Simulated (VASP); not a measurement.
Cd7Te8 (a cell with a defect): single point with PBE

Cd7Te8 (a cell with a defect):

```xyz
15
Lattice="0.0000 6.6174 -6.6174 6.6174 6.6174 0.0000 6.6174 0.0000 -6.6174" Properties=species:S:1:pos:R:3 pbc="T T T"
Cd    6.6211    6.6303   -6.4324
Cd    3.1216    0.0129   -3.3131
Cd    6.6219    3.5090   -3.3125
Cd    0.0043    3.1337   -3.3139
Cd    3.5014    6.6301   -3.3134
Cd    0.0027    0.0141   -0.1936
Cd    3.3135    3.3222   -0.0048
Te    4.8568    4.8646   -5.0775
Te    8.3864    8.3964   -5.0791
Te    4.9839    8.2670   -8.2935
Te    8.3856   11.4827   -8.1642
Te    8.2587    4.9936   -8.2933
Te   11.4733    8.3964   -8.1668
Te    8.2590    8.2678  -11.5683
Te   11.6012   11.6115  -11.5677
```

This cell differs from its parent crystal: atoms taken out, then relaxed in part.

| Item | Value |
| --- | --- |
| Program | VASP 6.6.1 |
| Task | single point |
| Functional | PBE |
| Potentials or basis | VASP PAW PBE potentials, release 64 (Cd, Te) |
| Cutoff | 400 eV |
| k mesh | 3 × 3 × 3 |
| Occupations | gaussian, width 0.01 eV |
| Spin | collinear spin |
| Starting moments | [0.0, 0.0, 0.0, 0.0, 0.0, 0.0, 0.0, 0.5, 0.5, 0.0, 0.5, 0.0, 0.5, 0.0, 0.0] μB |
| Dipole correction | no |
| Charge | -2 |
| Further INCAR settings | ALGO = Normal; EDIFF = 1e-06; NBANDS = 83; NELECT = 134.0 |

* Largest force: 0.027 eV/Å
* Net moment: 0.00 μB per cell
* Valence electrons inside the program's atomic spheres: Cd 10.29; Te 3.42

Forces on the atoms (eV/Å):
```
Cd   0.000  0.000 -0.012
Cd   0.013  0.000  0.000
Cd   0.000 -0.009  0.000
Cd   0.000  0.011  0.000
Cd  -0.011  0.001 -0.001
Cd   0.001  0.000  0.011
Cd  -0.001  0.000  0.000
Te  -0.015 -0.015 -0.016
Te   0.016  0.013 -0.014
Te   0.001 -0.003 -0.001
Te   0.016 -0.014  0.013
Te  -0.002  0.001 -0.001
Te  -0.015  0.015  0.017
Te  -0.002 -0.002  0.002
Te   0.001  0.002  0.002
```

Levels at points of the mesh, in eV from the Fermi level:
Spin up:
| k point | band 63 | band 64 | band 65 | band 66 | band 67 | band 68 | band 69 | band 70 | band 71 | band 72 |
| --- | --- | --- | --- | --- | --- | --- | --- | --- | --- | --- |
| (0.00, 0.00, 0.00) | -0.61 | -0.61 | -0.09 | -0.09 | -0.08 | 0.63 | 1.58 | 1.58 | 1.58 | 1.91 |
Spin down:
```
           k point  band 63  band 64  band 65  band 66  band 67  band 68  band 69  band 70  band 71  band 72
(0.00, 0.00, 0.00)    -0.61    -0.61    -0.09    -0.08    -0.08     0.63     1.58     1.58     1.58     1.91
```

Wall time 4.4 min on 4 MPI ranks on Intel(R) Xeon(R) 6975P-C (Granite Rapids), with other jobs on the host, peak memory 1.1 GiB a rank.

Caveat: the cell carries a net charge on a neutralising background, which shifts energy and pressure; the cell differs from its parent crystal (atoms taken out, then relaxed in part); the cell is charged against a uniform background, so pressure and absolute levels hang on convention; spin-orbit coupling is left out, which moves the levels of the heavy elements.
